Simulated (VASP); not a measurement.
# Th2N (Fm-3m) in VASP: single point with PBEsol

Aim: the single point of Th2N with PBEsol.

All numbers are computed with VASP 6.6.1; they aren't measurements. Logs are shortened: lines on timing, memory, paths and dates and some standing lists are left out, and cuts for length are marked.

### Step 1. The cell of the first run

It takes space group Fm-3m (No. 225, cubic). Conventional cell: a = 6.282 Å, b = 6.282 Å, c = 6.282 Å, α = 90.00°, β = 90.00°, γ = 90.00°. Within 3.6 Å of Th (site symmetry -43m) lie 4 N at 2.72 Å and 6 Th at 3.14 Å. Within 3.6 Å of N (site symmetry m-3m) lie 8 Th at 2.72 Å.

### Step 2. Single point, PBEsol

File INCAR:

```
SYSTEM = Th2N
ALGO = Normal
EDIFF = 1E-6
ENCUT = 520
GGA = PS
ISIF = 2
ISMEAR = 0
LASPH = .True.
LCHARG = .False.
LREAL = .False.
LWAVE = .False.
NBANDS = 22
NELM = 100
PREC = Accurate
SIGMA = 0.05
```

File KPOINTS:

```
k-points
0
Gamma
  10 10 10
  0 0 0
```

File POSCAR:

```
Th2N
1.0
    0.0000000000      3.1410632723      3.1410632723
    3.1410632723      0.0000000000      3.1410632723
    3.1410632723      3.1410632723      0.0000000000
Th N
2 1
Direct
    0.2500000000      0.2500000000      0.2500000000
    0.7500000000      0.7500000000      0.7500000000
    0.0000000000      0.0000000000      0.0000000000
```

Potentials or basis: VASP PAW PBE potentials, release 64 (Th, N).

Started as:

```sh
$ cat potpaw_PBE.64/Th/POTCAR potpaw_PBE.64/N/POTCAR > POTCAR
$ mpirun -np 1 vasp_std > vasp.out
```

OUTCAR:

```text
SYSTEM = Th2N
   EDIFF = 1E-6
   ENCUT = 520
   GGA = PS
   ISIF = 2
   ISMEAR = 0
   LASPH = .True.
   LREAL = .False.
   NELM = 100
   PREC = Accurate

 ion  position               nearest neighbor table
   1  0.250  0.250  0.250-   3 2.72   3 2.72   3 2.72   3 2.72   2 3.14   2 3.14   2 3.14   2 3.14
                             2 3.14   2 3.14
   2  0.750  0.750  0.750-   3 2.72   3 2.72   3 2.72   3 2.72   1 3.14   1 3.14   1 3.14   1 3.14
                             1 3.14   1 3.14
   3  0.000  0.000  0.000-   2 2.72   2 2.72   2 2.72   1 2.72   1 2.72   1 2.72   2 2.72   1 2.72

  LATTYP: Found a face centered cubic cell.
 ALAT       =     6.2821265446

  Lattice vectors:

 A1 = (   0.0000000000,   3.1410632723,   3.1410632723)
 A2 = (   3.1410632723,   0.0000000000,   3.1410632723)
 A3 = (   3.1410632723,   3.1410632723,   0.0000000000)

Analysis of symmetry for initial positions (statically):
=====================================================================
 Subroutine PRICEL returns:
 Original cell was already a primitive cell.

 Routine SETGRP: Setting up the symmetry group for a
 face centered cubic supercell.

 Subroutine GETGRP returns: Found 48 space group operations
 (whereof 48 operations were pure point group operations)
 out of a pool of 48 trial point group operations.

The static configuration has the point symmetry O_h .

Analysis of symmetry for dynamics (positions and initial velocities):
=====================================================================
 Subroutine PRICEL returns:
 Original cell was already a primitive cell.

 Routine SETGRP: Setting up the symmetry group for a
 face centered cubic supercell.

 Subroutine GETGRP returns: Found 48 space group operations
 (whereof 48 operations were pure point group operations)
 out of a pool of 48 trial point group operations.

The dynamic configuration has the point symmetry O_h .

 Subroutine INISYM returns: Found 48 space group operations
 (whereof 48 operations are pure point group operations),
 and found     1 'primitive' translations

----------------------------------------------------------------------------------------

                                     Primitive cell

  volume of cell :      61.9812

  direct lattice vectors                    reciprocal lattice vectors
     0.000000000  3.141063272  3.141063272    -0.159181766  0.159181766  0.159181766
     3.141063272  0.000000000  3.141063272     0.159181766 -0.159181766  0.159181766
     3.141063272  3.141063272  0.000000000     0.159181766  0.159181766 -0.159181766

  length of vectors
     4.442134280  4.442134280  4.442134280     0.275710907  0.275710907  0.275710907

  position of ions in fractional coordinates (direct lattice)
     0.250000000  0.250000000  0.250000000
     0.750000000  0.750000000  0.750000000
     0.000000000  0.000000000  0.000000000

  ion indices of the primitive-cell ions
   primitive index   ion index
                 1           1
                 2           2
                 3           3

----------------------------------------------------------------------------------------

 KPOINTS: k-points

Automatic generation of k-mesh.
 Grid dimensions read from file:
 generate k-points for:   10   10   10

 Generating k-lattice:

  Cartesian coordinates                     Fractional coordinates (reciprocal lattice)
    -0.015918177  0.015918177  0.015918177     0.100000000  0.000000000  0.000000000
     0.015918177 -0.015918177  0.015918177     0.000000000  0.100000000  0.000000000
     0.015918177  0.015918177 -0.015918177     0.000000000  0.000000000  0.100000000

  Length of vectors
     0.027571091  0.027571091  0.027571091

  Shift w.r.t. Gamma in fractional coordinates (k-lattice)
     0.000000000  0.000000000  0.000000000

 Subroutine IBZKPT returns following result:
 ===========================================

 Found     47 irreducible k-points:

 Following reciprocal coordinates:
            Coordinates               Weight
  0.000000  0.000000  0.000000      1.000000
  0.100000  0.000000  0.000000      8.000000
  0.200000  0.000000  0.000000      8.000000
  0.300000  0.000000  0.000000      8.000000
  0.400000  0.000000  0.000000      8.000000
  0.500000  0.000000  0.000000      4.000000
[... 16 lines left out ...]
  0.300000  0.300000  0.000000      6.000000
  0.400000  0.300000  0.000000     24.000000
 [... further k-points ...]
   k-points           NKPTS =     47   k-points in BZ     NKDIM =     47   number of bands    NBANDS=     22
   number of dos      NEDOS =    301   number of ions     NIONS =      3
   total plane-waves  NPLWV =  46656
   dimension x,y,z NGX =    36 NGY =   36 NGZ =   36
   dimension x,y,z NGXF=    72 NGYF=   72 NGZF=   72
   ions per type =               2   1
   NGX,Y,Z   is equivalent  to a cutoff of  13.47, 13.47, 13.47 a.u.
   NGXF,Y,Z  is equivalent  to a cutoff of  26.95, 26.95, 26.95 a.u.
 SYSTEM =  Th2N
   PREC   = accura    normal or accurate (medium, high low for compatibility)
   ISTART =      0    job   : 0-new  1-cont  2-samecut
   ICHARG =      2    charge: 1-file 2-atom 10-const
   ISPIN  =      1    spin polarized calculation?
   LNONCOLLINEAR =      F non collinear calculations
   LSORBIT =      F    spin-orbit coupling
   LASPH  =      T    aspherical Exc in radial PAW
   ENCUT  =  520.0 eV  38.22 Ry    6.18 a.u.   8.26  8.26  8.26*2*pi/ulx,y,z
   NELM   =    100;   NELMIN=  2; NELMDL= -5     # of ELM steps
   EDIFF  = 0.1E-05   stopping-criterion for ELM
   LREAL  =      F    real-space projection
   EDIFFG = 0.1E-04   stopping-criterion for IOM
   NSW    =      0    number of steps for IOM
   IBRION =     -1    ionic relax: 0-MD 1-quasi-New 2-CG
   NFREE  =      0    steps in history (QN), initial steepest desc. (CG)
   ISIF   =      2    stress and relaxation
   ISYM   =      2    0-nonsym 1-usesym 2-fastsym
   POTIM  = 0.5000    time-step for ionic-motion
   TEBEG  =    0.0;   TEEND  =   0.0 temperature during run
   PSTRESS=    0.0 pullay stress
   NELECT =      29.0000    total number of electrons
   NUPDOWN=      -1.0000    fix difference up-down
   EMIN   =  10.00;   EMAX   =-10.00  energy-range for DOS
   EFERMI =   0.00;   METHOD = LEGACY
   ISMEAR =     0;   SIGMA  =   0.05  broadening in eV -4-tet -1-fermi 0-gaus
   EFERMI_NEDOS =   21; number of points for ismear=-14 and -15
   IALGO  =     38    algorithm
   IMIX   =      4    mixing-type and parameters
     AMIX     =   0.40;   BMIX     =  1.00
     AMIX_MAG =   1.60;   BMIX_MAG =  1.00
  volume/ion in A,a.u.               =      20.66       139.42
  Fermi-wavevector in a.u.,A,eV,Ry     =   1.270928  2.401705 21.976905  1.615257
  Thomas-Fermi vector in A             =   2.403888
   LORBIT       =      0    0 simple, 1 ext, 2 COOP (PROOUT), +10 PAW based schemes
   GGA     = PS    functional components
   LHFCALC =     F    Hartree Fock is set to
   AEXX    =    0.0000 exact exchange contribution
   IVDW    =     0    specifies the selected vdW correction
   LEPSILON=     F    determine dielectric tensor
   LRPA    =     F    only Hartree local field effects (RPA)
 non-spin polarized calculation
 Gauss-broadening in eV      SIGMA  =   0.05
  energy-cutoff  :      520.00
  volume of cell :       61.98
 maximum number of plane-waves:      1695
 NGX is ok and might be reduce to    36
   NGX = 17   NGY = 17   NGZ = 17

 number of electron      29.0000003 magnetization

 Free energy of the ion-electron system (eV)
  ---------------------------------------------------
  ext. energy  EPLUGINS =         0.00000000
  ---------------------------------------------------
  free energy    TOTEN  =       -25.14579050 eV

  energy without entropy =      -25.13930218  energy(sigma->0) =      -25.14254634

 E-fermi :   9.1145     XC(G=0): -11.7778

 val. band max:        9.1108359322   @ k =  -0.3000   0.4000   0.1000
 cond. band min:       9.1188908470   @ k =   0.4000   0.1000   0.0000
 fundamental gap:      0.0080549148
 Fermi energy:         9.1144944209

 k-point     1 :       0.0000    0.0000    0.0000
  band No.  band energies     occupation
      1     -30.8353      2.00000
      2     -29.8736      2.00000
      3      -9.5668      2.00000
      4      -9.5668      2.00000
      5      -9.5668      2.00000
      6      -7.2880      2.00000
[... 14 lines left out ...]
     21      11.0949      0.00000
     22      11.5642      0.00000

 k-point     2 :       0.1000    0.0000    0.0000
  band No.  band energies     occupation
      1     -30.8121      2.00000
      2     -29.8975      2.00000
      3      -9.5489      2.00000
      4      -9.5294      2.00000
      5      -9.5294      2.00000
      6      -7.5455      2.00000
[... 14 lines left out ...]
     21      11.1308      0.00000
     22      11.5305      0.00000

 k-point     3 :       0.2000    0.0000    0.0000
  band No.  band energies     occupation
      1     -30.7446      2.00000
      2     -29.9666      2.00000
      3      -9.5048      2.00000
      4      -9.4174      2.00000
      5      -9.4174      2.00000
      6      -8.0361      2.00000
[... 14 lines left out ...]
     21      11.2352      0.00000
     22      11.4163      0.00000

 k-point     4 :       0.3000    0.0000    0.0000
  band No.  band energies     occupation
      1     -30.6393      2.00000
      2     -30.0740      2.00000
      3      -9.4598      2.00000
      4      -9.2315      2.00000
      5      -9.2315      2.00000
      6      -8.4725      2.00000
[... 14 lines left out ...]
     21      11.4041      0.00000
     22      11.4049      0.00000

 k-point     5 :       0.4000    0.0000    0.0000
  band No.  band energies     occupation
      1     -30.5061      2.00000
      2     -30.2089      2.00000
      3      -9.4395      2.00000
      4      -8.9759      2.00000
      5      -8.9759      2.00000
      6      -8.7437      2.00000
[... 417 lines left out ...]
 k-point    22 :      -0.2000    0.2000    0.0000
  band No.  band energies     occupation
      1     -30.6147      2.00000
      2     -30.0958      2.00000
      3     -10.0690      2.00000
      4      -8.9467      2.00000
      5      -8.9044      2.00000
      6      -8.7743      2.00000
[... 14 lines left out ...]
     21      11.3172      0.00000
     22      11.4334      0.00000

 k-point    23 :       0.3000    0.3000    0.0000
  band No.  band energies     occupation
      1     -30.6220      2.00000
      2     -30.0801      2.00000
      3     -10.0534      2.00000
      4      -9.9522      2.00000
      5      -9.9522      2.00000
      6      -7.7040      2.00000
[... 14 lines left out ...]
     21      11.3324      0.00000
     22      11.3324      0.00000

 k-point    24 :       0.4000    0.3000    0.0000
  band No.  band energies     occupation
      1     -30.5597      2.00000
      2     -30.1388      2.00000
      3     -10.4493      2.00000
      4      -9.9864      2.00000
      5      -9.9747      2.00000
      6      -7.2545      2.00000
[... 14 lines left out ...]
     21      11.3245      0.00000
     22      11.4242      0.00000

 [... further k-points ...]
[... 5 lines left out ...]
  --------------------------------------------------------------------------------------
  -------------------------------------------------------------------------------------
  Total        0.3057234      0.3057234      0.3057234     -0.0000000     -0.0000000      0.0000000
  in kB        7.9027683      7.9027683      7.9027683     -0.0000000     -0.0000000      0.0000000
  external PRESSURE =       7.9027683 kB  Pullay stress =       0.0000000 kB

 VOLUME and BASIS-vectors are now :
 -----------------------------------------------------------------------------
  energy-cutoff  :      520.00
  volume of cell :       61.98
      direct lattice vectors                 reciprocal lattice vectors
     0.000000000  3.141063272  3.141063272    -0.159181766  0.159181766  0.159181766
     3.141063272  0.000000000  3.141063272     0.159181766 -0.159181766  0.159181766
     3.141063272  3.141063272  0.000000000     0.159181766  0.159181766 -0.159181766

 POSITION                                       TOTAL-FORCE (eV/Angst)
 -----------------------------------------------------------------------------------
      1.57053      1.57053      1.57053         0.000000     -0.000000      0.000000
      4.71159      4.71159      4.71159        -0.000000     -0.000000     -0.000000
      0.00000      0.00000      0.00000         0.000000      0.000000      0.000000
 -----------------------------------------------------------------------------------
    total drift:                                0.000000      0.000000      0.000000

  FREE ENERGIE OF THE ION-ELECTRON SYSTEM (eV)
  ---------------------------------------------------
  free  energy   TOTEN  =       -25.1457904967 eV

  energy  without entropy=      -25.1393021832  energy(sigma->0) =      -25.14254634
```

Wall time 46 s (1 thread of Intel Xeon 6975P-C (Granite Rapids), shared host); peak memory 0.25 GiB.

What came out:

```
Free energy            : -25.1458 eV
Pressure               : 0.8 GPa
Band gap on the k mesh : zero (an odd number of electrons rules out a gap without spin polarisation)
```

Levels at points of the mesh, in eV from the Fermi level:
```tsv
k point	band 12	band 13	band 14	band 15	band 16	band 17	band 18	band 19
(0.00, 0.00, 0.00)	-5.51	-2.67	-2.48	-2.48	1.55	1.55	1.55	1.98
(0.50, 0.00, 0.00)	-3.43	-1.33	-0.22	-0.22	1.05	1.05	1.05	1.05
(0.50, 0.50, 0.00)	-3.30	-2.52	-1.25	-0.41	0.44	0.87	1.22	1.22
```

Caveat: the PAW data sets were made with another functional, which shifts forces and pressure a little; spin-orbit coupling is left out, which moves the levels of the heavy elements.
